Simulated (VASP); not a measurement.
Al5Ga4P9 (an interface model): single point with PBEsol

System: Al5Ga4P9 (an interface model).

```
Ga Al P
1.0
     2.71924   -2.71924    0.00000
     0.00000    2.71924   -2.71924
    16.39191   16.39191   16.39191
Ga Al P
4 5 9
Direct
  0.00000 0.00000 0.99967
  0.00000 0.00000 0.33127
  0.33333 0.66667 0.11014
  0.66667 0.33333 0.22069
  0.00000 0.00000 0.66556
  0.33333 0.66667 0.44237
  0.33333 0.66667 0.77712
  0.66667 0.33333 0.55398
  0.66667 0.33333 0.88862
  0.00000 0.00000 0.08256
  0.00000 0.00000 0.41440
  0.00000 0.00000 0.74894
  0.33333 0.66667 0.19308
  0.33333 0.66667 0.52580
  0.33333 0.66667 0.86052
  0.66667 0.33333 0.30361
  0.66667 0.33333 0.63738
  0.66667 0.33333 0.97188
```

| Property | Result |
| --- | --- |
| Program | VASP 6.6.1 |
| Task | single point |
| Functional | PBEsol |
| Potentials or basis | VASP PAW PBE potentials, release 64 (Ga_d, Al, P) |
| Cutoff | 400 eV |
| k mesh | 6 × 6 × 1 |
| Occupations | fermi-dirac, width 0.05 eV |
| Spin | no spin polarisation |

```yaml
Pressure: 0.4 GPa
Largest_force: 0.015 eV/Å
Band_gap_on_the_k_mesh: 1.19 eV (least direct gap 1.78 eV)
```

Forces on the atoms (eV/Å):
```
Ga   0.004  0.004  0.004
Ga   0.003  0.003  0.003
Ga   0.003  0.003  0.003
Ga   0.002  0.002  0.002
Al   0.000  0.000  0.000
Al   0.001  0.001  0.001
Al   0.000  0.000  0.000
Al   0.000  0.000  0.000
Al  -0.001 -0.001 -0.001
P   -0.003 -0.003 -0.003
P   -0.009 -0.009 -0.009
P    0.000  0.000  0.000
P   -0.003 -0.003 -0.003
P    0.000  0.000  0.000
P    0.000  0.000  0.000
P   -0.002 -0.002 -0.002
P    0.000  0.000  0.000
P    0.004  0.004  0.004
```

Stress tensor (GPa, compression positive):
```
 0.36 -0.24 -0.24
-0.24  0.36 -0.24
-0.24 -0.24  0.36
```

Levels at points of the mesh, in eV from the valence-band top:
| k point | band 52 | band 53 | band 54 | band 55 | band 56 | band 57 | band 58 | band 59 | band 60 | band 61 |
| --- | --- | --- | --- | --- | --- | --- | --- | --- | --- | --- |
| (0.00, 0.00, 0.00) | -0.26 | -0.26 | -0.16 | 0.00 | 0.00 | 1.78 | 1.94 | 2.20 | 2.25 | 2.51 |
| (0.50, 0.00, 0.00) | -1.55 | -1.41 | -1.29 | -1.20 | -1.11 | 1.19 | 1.60 | 1.76 | 1.90 | 2.04 |

Wall time 3.9 min on 1 thread of Intel(R) Xeon(R) Processor (Emerald Rapids) (shared host), peak memory 0.43 GiB.

Caveat: the PAW data sets were made with another functional, which shifts forces and pressure a little.
